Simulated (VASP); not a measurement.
# Sc (P-1) in VASP: single point with revPBE+D3(BJ)

Aim: the single point of Sc with revPBE+D3(BJ).

Program: VASP 6.6.1. These are calculated values, not measurements. Logs are shortened: lines on timing, memory, paths and dates and some standing lists are left out, and cuts for length are marked.

## (1) The cell of the first run

The typed cell holds 1 atom: a = 3.194 Å, b = 3.203 Å, c = 3.194 Å, α = 106.34°, β = 106.23°, γ = 115.02°.

## (2) Single point, revPBE+D3(BJ) (the cell strained at random)

The input, POSCAR:

```
Sc
1.0
   -1.8944240000      1.9168170000      1.7136000000
    1.9208780000     -1.8980960000      1.7222310000
    1.9135970000      1.9172680000     -1.6927030000
Sc
1
Direct
   -0.0042640000     -0.0032820000     -0.0020250000
```

The input, INCAR.step1:

```
  ALGO = Fast
  EDIFF = 1E-7
  ENCUT = 520
  GGA = RE
  ISIF = 2
  ISMEAR = -5
  IVDW = 12
  LASPH = T
  LCHARG = T
  LMAXMIX = 4
  LREAL = F
  LWAVE = F
  NBANDS = 12
  NELM = 80
  PREC = Accurate
  SIGMA = 0.05
```

The input, KPOINTS.step1:

```
k-points
0
Gamma
  8 8 7
```

The input, INCAR.step2:

```
  ALGO = Fast
  EDIFF = 1E-7
  ENCUT = 520
  GGA = RE
  ICHARG = 11
  ISIF = 2
  ISMEAR = -5
  IVDW = 12
  LASPH = T
  LCHARG = F
  LMAXMIX = 4
  LORBIT = 11
  LREAL = F
  LWAVE = F
  NEDOS = 1001
  NELM = 80
  PREC = Accurate
  SIGMA = 0.05
```

The input, KPOINTS.step2:

```
k-points
0
Gamma
  12 12 11
```

Potentials or basis: VASP PAW PBE potentials, release 64 (Sc_sv).

Launch:

```
$ cat potpaw_PBE.64/Sc_sv/POTCAR > POTCAR
$ cp INCAR.step1 INCAR
$ cp KPOINTS.step1 KPOINTS
$ mpirun -np 1 vasp_std > vasp.out
$ cp INCAR.step2 INCAR
$ cp KPOINTS.step2 KPOINTS
$ mpirun -np 1 vasp_std > vasp.out
```

OUTCAR:

```text
EDIFF = 1E-7
   ENCUT = 520
   GGA = RE
   ICHARG = 11
   ISIF = 2
   ISMEAR = -5
   IVDW = 12
   LASPH = T
   LORBIT = 11
   LREAL = F
   NELM = 80
   PREC = Accurate
 IVDW          = 12

 ion  position               nearest neighbor table
   1  0.996  0.997  0.998-

  LATTYP: Found a triclinic cell.
 ALAT       =     8.5391988057
 B/A-ratio  =     0.6318372252
 C/A-ratio  =     0.3740650271
 COS(alpha) =     0.0016171432
 COS(beta)  =     0.2705728071
 COS(gamma) =     0.9477186580

  Lattice vectors:

 A1 = (   3.7961290000,  -7.6489980000,  -0.0122660000)
 A2 = (   3.8153020000,  -3.8149130000,   0.0086310000)
 A3 = (  -1.9135970000,  -1.9172680000,   1.6927030000)

Analysis of symmetry for initial positions (statically):
=====================================================================
 Subroutine PRICEL returns:
 Original cell was already a primitive cell.

 Routine SETGRP: Setting up the symmetry group for a
 triclinic supercell.

 Subroutine GETGRP returns: Found  2 space group operations
 (whereof  1 operations were pure point group operations)
 out of a pool of  2 trial point group operations.

The static configuration has the point symmetry C_1 .
 The point group associated with its full space group is S_2 .

Analysis of symmetry for dynamics (positions and initial velocities):
=====================================================================
 Subroutine PRICEL returns:
 Original cell was already a primitive cell.

 Routine SETGRP: Setting up the symmetry group for a
 triclinic supercell.

 Subroutine GETGRP returns: Found  2 space group operations
 (whereof  1 operations were pure point group operations)
 out of a pool of  2 trial point group operations.

The dynamic configuration has the point symmetry C_1 .
 The point group associated with its full space group is S_2 .

 Subroutine INISYM returns: Found  2 space group operations
 (whereof  1 operations are pure point group operations),
 and found     1 'primitive' translations

----------------------------------------------------------------------------------------

                                     Primitive cell

  volume of cell :      25.2534

  direct lattice vectors                    reciprocal lattice vectors
    -1.894424000  1.916817000  1.713600000    -0.003526873  0.259257292  0.289664929
     1.920878000 -1.898096000  1.722231000     0.258580167 -0.002868627  0.289075110
     1.913597000  1.917268000 -1.692703000     0.259520501  0.259539244 -0.003412330

  length of vectors
     3.193658508  3.202908106  3.194215633     0.388757705  0.387861252  0.367046528

  position of ions in fractional coordinates (direct lattice)
     0.995736000  0.996718000  0.997975000

  ion indices of the primitive-cell ions
   primitive index   ion index
                 1           1

----------------------------------------------------------------------------------------

 KPOINTS: k-points

Automatic generation of k-mesh.
 Grid dimensions read from file:
 generate k-points for:   12   12   11

 Generating k-lattice:

  Cartesian coordinates                     Fractional coordinates (reciprocal lattice)
    -0.000293906  0.021604774  0.024138744     0.083333333  0.000000000  0.000000000
     0.021548347 -0.000239052  0.024089592    -0.000000000  0.083333333  0.000000000
     0.023592773  0.023594477 -0.000310212    -0.000000000 -0.000000000  0.090909091

  Length of vectors
     0.032396475  0.032321771  0.033367866

  Shift w.r.t. Gamma in fractional coordinates (k-lattice)
     0.000000000  0.000000000  0.000000000

 TETIRR: Found   4752 inequivalent tetrahedra from     9504

 Subroutine IBZKPT returns following result:
 ===========================================

 Found    794 irreducible k-points:

 Following reciprocal coordinates:
            Coordinates               Weight
  0.000000  0.000000  0.000000      1.000000
  0.083333 -0.000000  0.000000      2.000000
  0.166667 -0.000000  0.000000      2.000000
  0.250000 -0.000000  0.000000      2.000000
  0.333333  0.000000  0.000000      2.000000
  0.416667 -0.000000  0.000000      2.000000
[... 16 lines left out ...]
  0.250000  0.166667  0.000000      2.000000
  0.333333  0.166667  0.000000      2.000000
 [... further k-points ...]
   k-points           NKPTS =    794   k-points in BZ     NKDIM =    794   number of bands    NBANDS=      9
   number of dos      NEDOS =   1001   number of ions     NIONS =      1
   total plane-waves  NPLWV =  13824
   dimension x,y,z NGX =    24 NGY =   24 NGZ =   24
   dimension x,y,z NGXF=    48 NGYF=   48 NGZF=   48
   ions per type =               1
   NGX,Y,Z   is equivalent  to a cutoff of  12.49, 12.46, 12.49 a.u.
   NGXF,Y,Z  is equivalent  to a cutoff of  24.99, 24.91, 24.98 a.u.
 SYSTEM =  unknown system
   PREC   = accura    normal or accurate (medium, high low for compatibility)
   ISTART =      0    job   : 0-new  1-cont  2-samecut
   ICHARG =     11    charge: 1-file 2-atom 10-const
   ISPIN  =      1    spin polarized calculation?
   LNONCOLLINEAR =      F non collinear calculations
   LSORBIT =      F    spin-orbit coupling
   LASPH  =      T    aspherical Exc in radial PAW
   ENCUT  =  520.0 eV  38.22 Ry    6.18 a.u.   5.94  5.96  5.94*2*pi/ulx,y,z
   NELM   =     80;   NELMIN=  2; NELMDL=  0     # of ELM steps
   EDIFF  = 0.1E-06   stopping-criterion for ELM
   LREAL  =      F    real-space projection
   EDIFFG = 0.1E-05   stopping-criterion for IOM
   NSW    =      0    number of steps for IOM
   IBRION =     -1    ionic relax: 0-MD 1-quasi-New 2-CG
   NFREE  =      0    steps in history (QN), initial steepest desc. (CG)
   ISIF   =      2    stress and relaxation
   ISYM   =      2    0-nonsym 1-usesym 2-fastsym
   POTIM  = 0.5000    time-step for ionic-motion
   TEBEG  =    0.0;   TEEND  =   0.0 temperature during run
   PSTRESS=    0.0 pullay stress
   NELECT =      11.0000    total number of electrons
   NUPDOWN=      -1.0000    fix difference up-down
   EMIN   =  10.00;   EMAX   =-10.00  energy-range for DOS
   EFERMI =   0.00;   METHOD = LEGACY
   ISMEAR =    -5;   SIGMA  =   0.05  broadening in eV -4-tet -1-fermi 0-gaus
   EFERMI_NEDOS =   21; number of points for ismear=-14 and -15
   IALGO  =     68    algorithm
   IMIX   =      4    mixing-type and parameters
     AMIX     =   0.40;   BMIX     =  1.00
     AMIX_MAG =   1.60;   BMIX_MAG =  1.00
  volume/ion in A,a.u.               =      25.25       170.42
  Fermi-wavevector in a.u.,A,eV,Ry     =   1.240983  2.345117 20.953486  1.540038
  Thomas-Fermi vector in A             =   2.375400
   LORBIT       =     11    0 simple, 1 ext, 2 COOP (PROOUT), +10 PAW based schemes
   GGA     = RE    functional components
   LHFCALC =     F    Hartree Fock is set to
   AEXX    =    0.0000 exact exchange contribution
   IVDW    =    12    specifies the selected vdW correction
   LEPSILON=     F    determine dielectric tensor
   LRPA    =     F    only Hartree local field effects (RPA)
 non-spin polarized calculation
 RMM-DIIS sequential band-by-band and
 Fermi weights with tetrahedron method with Bloechl corrections
  energy-cutoff  :      520.00
  volume of cell :       25.25
 maximum number of plane-waves:       696

 number of electron      11.0000003 magnetization

 Free energy of the ion-electron system (eV)
  ---------------------------------------------------
  ext. energy  EPLUGINS =         0.00000000
  ---------------------------------------------------
  free energy    TOTEN  =        -5.89145868 eV

  energy without entropy =       -5.89145868  energy(sigma->0) =       -5.89145868

 E-fermi :   3.7384     XC(G=0):  -9.6961

 val. band max:        3.7890009519   @ k =   0.4167   0.2500   0.3636
 cond. band min:       3.6272376248   @ k =   0.3333   0.3333  -0.0000
 fundamental gap:     -0.1617633271
 Fermi energy:         3.7383587519

 k-point     1 :       0.0000    0.0000    0.0000
  band No.  band energies     occupation
      1     -46.0337      2.00000
      2     -24.4199      2.00000
      3     -24.4118      2.00000
      4     -24.3862      2.00000
      5      -1.4554      2.00000
      6       4.7493      0.00000
      7       5.4033      0.00000
      8       5.4852      0.00000
      9       6.0691      0.00000

 k-point     2 :       0.0833   -0.0000    0.0000
  band No.  band energies     occupation
      1     -46.0298      2.00000
      2     -24.4312      2.00000
      3     -24.4232      2.00000
      4     -24.3974      2.00000
      5      -1.2681      2.00000
      6       4.7570      0.00000
      7       5.3526      0.00000
      8       5.4823      0.00000
      9       6.1239      0.00000

 k-point     3 :       0.1667   -0.0000    0.0000
  band No.  band energies     occupation
      1     -46.0193      2.00000
      2     -24.4914      2.00000
      3     -24.4449      2.00000
      4     -24.4074      2.00000
      5      -0.7283      2.00000
      6       4.6361      0.00000
      7       5.0848      0.00000
      8       5.7009      0.00000
      9       6.2425      0.00000

 k-point     4 :       0.2500   -0.0000    0.0000
  band No.  band energies     occupation
      1     -46.0049      2.00000
      2     -24.5801      2.00000
      3     -24.4731      2.00000
      4     -24.4145      2.00000
      5       0.0901      2.00000
      6       4.3580      0.00000
      7       4.6525      0.00000
      8       6.2192      0.00000
      9       6.5018      0.00000
[... 205 lines left out ...]
 k-point    22 :       0.1667    0.1667    0.0000
  band No.  band energies     occupation
      1     -45.9974      2.00000
      2     -24.6085      2.00000
      3     -24.4783      2.00000
      4     -24.4464      2.00000
      5       0.5990      2.00000
      6       4.2658     -0.00001
      7       4.3645      0.00000
      8       6.3018      0.00000
      9       6.5410      0.00000

 k-point    23 :       0.2500    0.1667    0.0000
  band No.  band energies     occupation
      1     -45.9850      2.00000
      2     -24.6671      2.00000
      3     -24.5170      2.00000
      4     -24.4536      2.00000
      5       1.5038      2.00000
      6       3.9606     -0.07486
      7       4.1084      0.00000
      8       6.2837      0.00000
      9       7.1789      0.00000

 k-point    24 :       0.3333    0.1667    0.0000
  band No.  band energies     occupation
      1     -45.9761      2.00000
      2     -24.7078      2.00000
      3     -24.5486      2.00000
      4     -24.4545      2.00000
      5       2.2307      2.00000
      6       3.7378      0.84901
      7       4.0286     -0.00006
      8       6.3572      0.00000
      9       7.2719      0.00000

 [... further k-points ...]

------------------------ aborting loop because EDIFF is reached ----------------------------------------

 Edisp (eV)   -0.69393

 E8    (eV) :    -0.5077

  FORCE on cell =-STRESS in cart. coord.  units (eV):
  Direction    XX          YY          ZZ          XY          YZ          ZX
  --------------------------------------------------------------------------------------
  -------------------------------------------------------------------------------------
  Total      -0.60577    -0.61002    -0.49470    -0.05739    -0.05064    -0.07070
  in kB     -38.43222   -38.70189   -31.38586    -3.64102    -3.21264    -4.48536
  external pressure =      -36.17 kB  Pullay stress =        0.00 kB

 VOLUME and BASIS-vectors are now :
 -----------------------------------------------------------------------------
  energy-cutoff  :      520.00
  volume of cell :       25.25
      direct lattice vectors                 reciprocal lattice vectors
    -1.894424000  1.916817000  1.713600000    -0.003526873  0.259257292  0.289664929
     1.920878000 -1.898096000  1.722231000     0.258580167 -0.002868627  0.289075110
     1.913597000  1.917268000 -1.692703000     0.259520501  0.259539244 -0.003412330

 POSITION                                       TOTAL-FORCE (eV/Angst)
 -----------------------------------------------------------------------------------
      1.93795      1.93016      1.73360         0.000000      0.000000     -0.000000
 -----------------------------------------------------------------------------------
    total drift:                               -0.000008     -0.000006      0.000003

  FREE ENERGIE OF THE ION-ELECTRON SYSTEM (eV)
  ---------------------------------------------------
  free  energy   TOTEN  =        -6.5853891069 eV

  energy  without entropy=       -6.5853891069  energy(sigma->0) =       -6.58538911

 total charge

# of ion       s       p       d       tot
------------------------------------------
    1        2.264   6.105   0.966   9.335
```

It took 99 s on 1 thread of Intel Xeon Platinum 8259CL at 2.50GHz (Skylake/Cascade Lake), shared host; peak memory 0.31 GiB.

What came out:

```yaml
Valence_electrons_inside_the_program's_atomic_spheres: Sc 9.34
Dispersion_energy_per_atom: -0.694 eV
```

Levels at points of the mesh, in eV from the Fermi level:
| k point | band 3 | band 4 | band 5 | band 6 | band 7 | band 8 |
| --- | --- | --- | --- | --- | --- | --- |
| (0.00, 0.00, 0.00) | -28.15 | -28.12 | -5.19 | 1.01 | 1.66 | 1.75 |
| (0.50, 0.00, 0.00) | -28.27 | -28.16 | -1.70 | 0.06 | 0.54 | 2.76 |
| (0.00, 0.50, 0.00) | -28.27 | -28.17 | -1.71 | 0.05 | 0.52 | 2.77 |
| (0.50, 0.50, 0.00) | -28.22 | -28.14 | -1.82 | 0.07 | 0.87 | 2.22 |

Caveat: the cell differs from its parent crystal (the cell strained at random); three body term missing; the PAW data sets were made with another functional, which shifts forces and pressure a little; tetrahedron occupations give inexact forces and stress in metals.
